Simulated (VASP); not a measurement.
A run of VASP 6.6.1 is set up as follows.

INCAR

```
SYSTEM = MgO
PREC = Accurate ; ENCUT = 520
EDIFF = 1E-6 ; ISMEAR = 0
SIGMA = 0.02 ; LREAL = .FALSE.
LASPH = .TRUE. ; NELM = 120
ALGO = Normal ; ISIF = 2
LWAVE = .FALSE. ; LCHARG = .TRUE.
LDIPOL = .TRUE. ; IDIPOL = 3
DIPOL = 0.5 0.5 0.500 ; LELF = .TRUE.
LVHAR = .TRUE. ; LVACPOTAV = .TRUE.
NBANDS = 11 ; GGA_COMPAT = .FALSE.
NELMDL = -8
```

KPOINTS

```
regular mesh
0
G
  9 9 1
  0 0 0
```

The input POSCAR:

```
MgO
1.0
    3.1240000000      0.0000000000      0.0000000000
   -1.5620000000      2.7054633614      0.0000000000
    0.0000000000      0.0000000000     28.0000000000
Mg O
1 1
Direct
    0.3333333333      0.6666666667      0.5153035714
    0.6666666667      0.3333333333      0.4846964286
```

Potentials or basis: VASP PAW LDA potentials, release 64 (Mg, O).

Command:

```bash
$ cat potpaw_LDA.64/Mg/POTCAR potpaw_LDA.64/O/POTCAR > POTCAR
$ mpirun -np 1 vasp_std > vasp.out
```

Q: What does it give for the largest force?

A: 4.160 eV/Å.

Q: Estimate the band gap on the k mesh.

A: 0.29 eV.

Forces on the atoms (eV/Å):
```
Mg   0.000  0.000 -4.160
O    0.000  0.000  4.160
```

Caveat: semilocal functionals underestimate gaps, and a narrow one can read as zero.

Cost: the LDA single point behind this (2 atoms in its input) took 42 s (wall time) on one MPI rank of Intel Xeon 8481C. The host was shared with other jobs.
